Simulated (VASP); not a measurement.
## Sb: relaxation of cell and atoms with PBEsol

Sb:

```
CELL_PARAMETERS angstrom
-1.75277 1.75277 1.75277
1.75277 -1.75277 1.75277
1.75277 1.75277 -1.75277
ATOMIC_POSITIONS crystal
Sb 0.00000 0.00000 0.00000
```

This isn't the form of Sb at room conditions, which is rhombohedral.

```json
{"Program": "VASP 6.6.1", "Task": "relaxation of cell and atoms", "Functional": "PBEsol", "Potentials or basis": "VASP PAW PBE potentials, release 64 (Sb)", "Cutoff": "500 eV", "k mesh": "15 × 15 × 15", "Occupations": "fermi-dirac, width 0.08 eV", "Spin": "no spin polarisation", "Target pressure": "21 GPa", "Dipole correction": "no", "Further INCAR settings": "ALGO = Normal; EDIFF = 1e-07; IBRION = 2; EDIFFG = -0.005; NSW = 60; ISIF = 3"}
```

```json
{
  "Relaxed volume": "21.38 Å³/atom",
  "Relaxed cell": "a = 3.028 Å, b = 3.028 Å, c = 3.028 Å, α = 109.47°, β = 109.47°, γ = 109.47°",
  "Space group after relaxing (to 0.1 Å)": "Im-3m (No. 229)",
  "Energy change on relaxing (the run minimises the enthalpy)": "+20.7 meV/atom",
  "Ionic steps": "3",
  "Pressure after relaxing": "21.0 GPa",
  "Band gap on the k mesh": "zero (an odd number of electrons rules out a gap without spin polarisation)"
}
```

The path:
```
step  energy change (eV)  largest force (eV/Å)  pressure (GPa)  volume (Å³)
   1              0.0000                0.0000           19.84        21.54
   2              0.0651                0.0000           23.42        21.06
   3              0.0207                0.0000           21.00        21.38
```

Final structure:
```xyz
1
Lattice="-1.7483 1.7483 1.7483 1.7483 -1.7483 1.7483 1.7483 1.7483 -1.7483" Properties=species:S:1:pos:R:3 pbc="T T T"
Sb    0.0000    0.0000    0.0000
```

Levels at points of the mesh, in eV from the Fermi level:
| k point | band 1 | band 2 | band 3 | band 4 | band 5 | band 6 |
| --- | --- | --- | --- | --- | --- | --- |
| (0.00, 0.00, 0.00) | -14.91 | 7.54 | 7.54 | 7.54 | 11.57 | 11.57 |

It took 18 s on 1 thread of Intel(R) Xeon(R) Processor (Emerald Rapids), with other jobs on the host, peak memory 0.15 GiB.

Caveat: the cell is relaxed towards a set pressure, so the run minimises the enthalpy, not the energy; the PAW data sets were made with another functional, which shifts forces and pressure a little; spin-orbit coupling is left out, which moves the levels of the heavy elements; an odd number of electrons without spin polarisation forces a metal; a magnetic or distorted state may lie lower.
